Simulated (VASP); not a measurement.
# Mg5Te2 (Pmmm) in VASP: single point with PBE

Aim: the single point of Mg5Te2 with PBE.

Everything below comes from runs of VASP 6.6.1. Logs are shortened: lines on timing, memory, paths and dates and some standing lists are left out, and cuts for length are marked.

## 1. The cell of the first run

Symmetry: Pmmm, No. 47, orthorhombic system. The conventional cell has a = 5.662 Å, b = 5.721 Å, c = 8.324 Å, α = 90.00°, β = 90.00°, γ = 90.00°. Within 3.5 Å of Mg (site symmetry mm2) lie 1 Mg at 2.69 Å and 3 Te at 2.82 to 3.16 Å. Mg (site symmetry mmm) has 2 Te at 2.83 Å within 3.7 Å. Mg (site symmetry mmm) has 2 Te at 2.86 Å within 3.8 Å. Within 3.7 Å of Mg (site symmetry mmm) lie 2 Te at 2.83 Å. Te (site symmetry mmm) has 6 Mg at 2.83 to 3.16 Å within 3.7 Å. Te (site symmetry mmm) has 6 Mg at 2.82 to 2.86 Å within 3.7 Å.

The cell was generated, and may not be a known phase.

## 2. Single point, PBE

INCAR

```
ALGO = Normal
EDIFF = 1E-6
ENCUT = 600
GGA = PE
GGA_COMPAT = False
ISIF = 2
ISMEAR = 0
LASPH = True
LCHARG = False
LREAL = False
LWAVE = False
NBANDS = 20
NELM = 120
PREC = Accurate
SIGMA = 0.2
```

KPOINTS

```
k-points
0
Gamma
  4 3 2
```

POSCAR

```
Mg5Te2
1.0
    5.7213518722      0.0000000000      0.0000000000
    0.0000000000      5.6616396377      0.0000000000
    0.0000000000      0.0000000000      8.3239163669
Mg Te
5 2
Direct
    0.0000000000      0.0000000000      0.3385620268
    0.0000000000      0.0000000000      0.6614379732
    0.5000000000      0.5000000000      0.5000000000
    0.5000000000      0.0000000000      0.0000000000
    0.0000000000      0.5000000000      0.0000000000
    0.5000000000      0.0000000000      0.5000000000
    0.0000000000      0.0000000000      0.0000000000
```

Potentials or basis: VASP PAW PBE potentials, release 64 (Mg, Te).

On the command line:

```console
$ cat potpaw_PBE.64/Mg/POTCAR potpaw_PBE.64/Te/POTCAR > POTCAR
$ mpirun -np 1 vasp_std > vasp.out
```

OUTCAR:

```text
EDIFF = 1E-6
   ENCUT = 600
   GGA = PE
   ISIF = 2
   ISMEAR = 0
   LASPH = True
   LREAL = False
   NELM = 120
   PREC = Accurate

 ion  position               nearest neighbor table
   1  0.000  0.000  0.339-   2 2.69   7 2.82   6 3.16   6 3.16
   2  0.000  0.000  0.661-   1 2.69   7 2.82   6 3.16   6 3.16
   3  0.500  0.500  0.500-   6 2.83   6 2.83
   4  0.500  0.000  0.000-   7 2.86   7 2.86
   5  0.000  0.500  0.000-   7 2.83   7 2.83
   6  0.500  0.000  0.500-   3 2.83   3 2.83   1 3.16   2 3.16   1 3.16   2 3.16
   7  0.000  0.000  0.000-   1 2.82   2 2.82   5 2.83   5 2.83   4 2.86   4 2.86

  LATTYP: Found a simple orthorhombic cell.
 ALAT       =     5.6616396377
 B/A-ratio  =     1.0105468095
 C/A-ratio  =     1.4702306928

  Lattice vectors:

 A1 = (   0.0000000000,  -5.6616396377,   0.0000000000)
 A2 = (   5.7213518722,   0.0000000000,   0.0000000000)
 A3 = (   0.0000000000,   0.0000000000,   8.3239163669)

Analysis of symmetry for initial positions (statically):
=====================================================================
 Subroutine PRICEL returns:
 Original cell was already a primitive cell.

 Routine SETGRP: Setting up the symmetry group for a
 simple orthorhombic supercell.

 Subroutine GETGRP returns: Found  8 space group operations
 (whereof  8 operations were pure point group operations)
 out of a pool of  8 trial point group operations.

The static configuration has the point symmetry D_2h.

Analysis of symmetry for dynamics (positions and initial velocities):
=====================================================================
 Subroutine PRICEL returns:
 Original cell was already a primitive cell.

 Routine SETGRP: Setting up the symmetry group for a
 simple orthorhombic supercell.

 Subroutine GETGRP returns: Found  8 space group operations
 (whereof  8 operations were pure point group operations)
 out of a pool of  8 trial point group operations.

The dynamic configuration has the point symmetry D_2h.

 Subroutine INISYM returns: Found  8 space group operations
 (whereof  8 operations are pure point group operations),
 and found     1 'primitive' translations

----------------------------------------------------------------------------------------

                                     Primitive cell

  volume of cell :     269.6302

  direct lattice vectors                    reciprocal lattice vectors
[... 87 lines left out ...]
   NSW    =      0    number of steps for IOM
   IBRION =     -1    ionic relax: 0-MD 1-quasi-New 2-CG
   NFREE  =      0    steps in history (QN), initial steepest desc. (CG)
   ISIF   =      2    stress and relaxation
   ISYM   =      2    0-nonsym 1-usesym 2-fastsym
   POTIM  = 0.5000    time-step for ionic-motion
   TEBEG  =    0.0;   TEEND  =   0.0 temperature during run
   PSTRESS=    0.0 pullay stress
   NELECT =      22.0000    total number of electrons
   NUPDOWN=      -1.0000    fix difference up-down
   EMIN   =  10.00;   EMAX   =-10.00  energy-range for DOS
   EFERMI =   0.00;   METHOD = LEGACY
   ISMEAR =     0;   SIGMA  =   0.20  broadening in eV -4-tet -1-fermi 0-gaus
   EFERMI_NEDOS =   21; number of points for ismear=-14 and -15
   IALGO  =     38    algorithm
   IMIX   =      4    mixing-type and parameters
     AMIX     =   0.40;   BMIX     =  1.00
     AMIX_MAG =   1.60;   BMIX_MAG =  1.00
  volume/ion in A,a.u.               =      38.52       259.94
  Fermi-wavevector in a.u.,A,eV,Ry     =   0.710056  1.341812  6.859787  0.504180
  Thomas-Fermi vector in A             =   1.796802
   LORBIT       =      0    0 simple, 1 ext, 2 COOP (PROOUT), +10 PAW based schemes
   GGA     = PE    functional components
   LHFCALC =     F    Hartree Fock is set to
   AEXX    =    0.0000 exact exchange contribution
   IVDW    =     0    specifies the selected vdW correction
   LEPSILON=     F    determine dielectric tensor
   LRPA    =     F    only Hartree local field effects (RPA)
 non-spin polarized calculation
 Gauss-broadening in eV      SIGMA  =   0.20
  energy-cutoff  :      600.00
  volume of cell :      269.63
 maximum number of plane-waves:      9026
 NGX is ok and might be reduce to    48

 number of electron      21.9999999 magnetization

 Free energy of the ion-electron system (eV)
  ---------------------------------------------------
  ext. energy  EPLUGINS =         0.00000000
  ---------------------------------------------------
  free energy    TOTEN  =       -11.85085012 eV

  energy without entropy =      -11.73629009  energy(sigma->0) =      -11.79357011

 E-fermi :   2.0724     XC(G=0):  -7.2215

 val. band max:        2.0621168126   @ k =   0.2500   0.3333   0.0000
 cond. band min:       2.1127375488   @ k =   0.0000   0.3333   0.5000
 fundamental gap:      0.0506207362
 Fermi energy:         2.0723531591

 k-point     1 :       0.0000    0.0000    0.0000
  band No.  band energies     occupation
      1     -10.5759      2.00000
      2      -9.6309      2.00000
      3      -3.1027      2.00000
      4      -2.3781      2.00000
      5      -2.3232      2.00000
      6      -1.5812      2.00000
[... 265 lines left out ...]
     19       4.9931      0.00000
     20       5.5064      0.00000

------------------------ aborting loop because EDIFF is reached ----------------------------------------

  FORCE on cell =-STRESS in cart. coord.  units (eV):
  Direction    XX          YY          ZZ          XY          YZ          ZX
  --------------------------------------------------------------------------------------
  -------------------------------------------------------------------------------------
  Total        0.9332182      0.1906811      0.2410605     -0.0000000      0.0000000      0.0000000
  in kB        5.5453020      1.1330513      1.4324123     -0.0000000      0.0000000      0.0000000
  external PRESSURE =       2.7035885 kB  Pullay stress =       0.0000000 kB

 VOLUME and BASIS-vectors are now :
 -----------------------------------------------------------------------------
  energy-cutoff  :      600.00
  volume of cell :      269.63
      direct lattice vectors                 reciprocal lattice vectors
     5.721351872  0.000000000  0.000000000     0.174783866  0.000000000  0.000000000
     0.000000000  5.661639638  0.000000000     0.000000000  0.176627278  0.000000000
     0.000000000  0.000000000  8.323916367     0.000000000  0.000000000  0.120135758

 POSITION                                       TOTAL-FORCE (eV/Angst)
 -----------------------------------------------------------------------------------
      0.00000      0.00000      2.81816         0.000000      0.000000      0.002361
      0.00000      0.00000      5.50575         0.000000      0.000000     -0.002361
      2.86068      2.83082      4.16196         0.000000      0.000000      0.000000
      2.86068      0.00000      0.00000         0.000000      0.000000      0.000000
      0.00000      2.83082      0.00000         0.000000      0.000000      0.000000
      2.86068      0.00000      4.16196         0.000000      0.000000      0.000000
      0.00000      0.00000      0.00000         0.000000      0.000000      0.000000
 -----------------------------------------------------------------------------------
    total drift:                               -0.000000      0.000000     -0.000000

  FREE ENERGIE OF THE ION-ELECTRON SYSTEM (eV)
  ---------------------------------------------------
  free  energy   TOTEN  =       -11.8508501215 eV

  energy  without entropy=      -11.7362900948  energy(sigma->0) =      -11.79357011
```

stdout:

```text
POSCAR found type information on POSCAR MgTe
 POSCAR found :  2 types and       7 ions
 scaLAPACK will be used
 LDA part: xc-table for (Slater+PW92), standard interpolation
 POSCAR, INCAR and KPOINTS ok, starting setup
 FFT: planning ... GRIDC
 FFT: planning ... GRID_SOFT
 FFT: planning ... GRID
 WAVECAR not read
 entering main loop
```

Wall time 84 s (1 thread of Intel Xeon (Emerald Rapids), shared host); peak memory 0.44 GiB.

What came out:

```yaml
Free_energy: -11.8509 eV
Pressure: 0.3 GPa
Band_gap_on_the_k_mesh: zero (bands 11 and 12 overlap by 1.50 eV)
```

Forces on the atoms (eV/Å):
```
Mg   0.000  0.000  0.002
Mg   0.000  0.000 -0.002
Mg   0.000  0.000  0.000
Mg   0.000  0.000  0.000
Mg   0.000  0.000  0.000
Te   0.000  0.000  0.000
Te   0.000  0.000  0.000
```

Stress tensor (GPa, compression positive):
```
0.55 0.00 0.00
0.00 0.11 0.00
0.00 0.00 0.14
```

Caveat: the k points lie up to 0.38 Å⁻¹ apart, too coarse for converged energies and pressures of a metal; spin-orbit coupling is left out, which moves the levels of the heavy elements.

The gap in the log of VASP goes by the Fermi energy; the results here count the filled bands.